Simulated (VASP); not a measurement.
Set up this calculation in VASP 6.6.1, as the native input.

```
Task                   : single point
Functional             : PBE
Potentials or basis    : VASP PAW PBE potentials, release 64 (Mn_pv)
Cutoff                 : 520 eV
k mesh                 : 18 × 18 × 18
Occupations            : fermi-dirac, width 0.1 eV
Spin                   : no spin polarisation
Dipole correction      : no
Further INCAR settings : ALGO = Normal; EDIFF = 1e-06; NBANDS = 20
```

The structure of Mn lies in POSCAR:

```
Mn
1.0
    0.0000000000      2.5087416164      2.5087416164
    2.5087416164      0.0000000000      2.5087416164
    2.5087416164      2.5087416164      0.0000000000
Mn
2
Direct
    0.1250000000      0.1250000000      0.1250000000
    0.8750000000      0.8750000000      0.8750000000
```

This isn't the form of Mn at room conditions, which is a 58-atom cubic cell.

These files were run (other wordings do the same):

INCAR

```
SYSTEM = Mn
  ALGO = Normal
  EDIFF = 1E-6
  ENCUT = 520
  GGA = PE
  ISIF = 2
  ISMEAR = -1
  LASPH = .TRUE.
  LCHARG = .TRUE.
  LELF = .TRUE.
  LREAL = .FALSE.
  LVHAR = .TRUE.
  LWAVE = .FALSE.
  NBANDS = 20
  NELM = 100
  PREC = Accurate
  SIGMA = 0.1
```

KPOINTS

```
k-points
0
G
  18 18 18
  0 0 0
```

Potentials or basis: VASP PAW PBE potentials, release 64 (Mn_pv).

Launch:

```bash
$ cat potpaw_PBE.64/Mn_pv/POTCAR > POTCAR
$ mpirun -np 1 vasp_std > vasp.out
```

Results of the run:

| Property | Result |
| --- | --- |
| Pressure | -4.8 GPa |
| Band gap on the k mesh | zero (bands 13 and 14 overlap by 0.67 eV) |

Caveat: the cell stands under tension; the run has no spin polarisation.

Run time: 72 s on 1 thread of Intel(R) Xeon(R) Platinum 8488C (Sapphire Rapids), with other jobs on the host, peak memory 0.22 GiB.
